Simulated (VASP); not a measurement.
Set up this calculation in VASP 6.6.1, as the native input.

| Property | Result |
| --- | --- |
| Task | single point |
| Functional | PBE |
| Potentials or basis | VASP PAW PBE potentials, release 64 (Dy_3, Br), 4f in core |
| Cutoff | 500 eV |
| k mesh | 10 × 10 × 10 |
| Occupations | gaussian, width 0.1 eV |
| Spin | no spin polarisation |
| Dipole correction | no |
| Further INCAR settings | ALGO = Normal; EDIFF = 1e-06; NBANDS = 25 |

The structure of Dy3Br lies in POSCAR:

```
Dy3Br
1.0
    4.8719612414      0.0000000000      0.0000000000
    0.0000000000      4.8719612414      0.0000000000
    0.0000000000      0.0000000000      4.8719612414
Dy Br
3 1
Direct
    0.5000000000      0.0000000000      0.5000000000
    0.0000000000      0.5000000000      0.5000000000
    0.5000000000      0.5000000000      0.0000000000
    0.0000000000      0.0000000000      0.0000000000
```

The cell was generated, and may not be a known phase.

The input as run:

INCAR

```
SYSTEM = Dy3Br
PREC = Accurate
ENCUT = 500
EDIFF = 1E-6
ISMEAR = 0
SIGMA = 0.1
LREAL = .FALSE.
LASPH = .TRUE.
NELM = 200
ALGO = Normal
ISIF = 2
LWAVE = .FALSE.
LCHARG = .FALSE.
GGA = PE
NBANDS = 25
GGA_COMPAT = .FALSE.
LMAXMIX = 6
```

KPOINTS

```
Automatic mesh
0
G
  10 10 10
  0 0 0
```

Potentials or basis: VASP PAW PBE potentials, release 64 (Dy_3, Br), 4f in core.

Run with:

```bash
$ cat potpaw_PBE.64/Dy_3/POTCAR potpaw_PBE.64/Br/POTCAR > POTCAR
$ mpirun -np 1 vasp_std > vasp.out
```

It gave:

```yaml
Pressure: 0.2 GPa
Band_gap_on_the_k_mesh: zero (bands 17 and 18 overlap by 1.34 eV)
```

Caveat: spin-orbit coupling is left out, which moves the levels of the heavy elements; the 4f electrons are frozen in the core, so they carry no moment and show no levels; the run has no spin polarisation.

Wall time 78 s on 1 thread of AMD EPYC 9R45 96-Core Processor (Zen 5), on a shared host, peak memory 0.27 GiB.
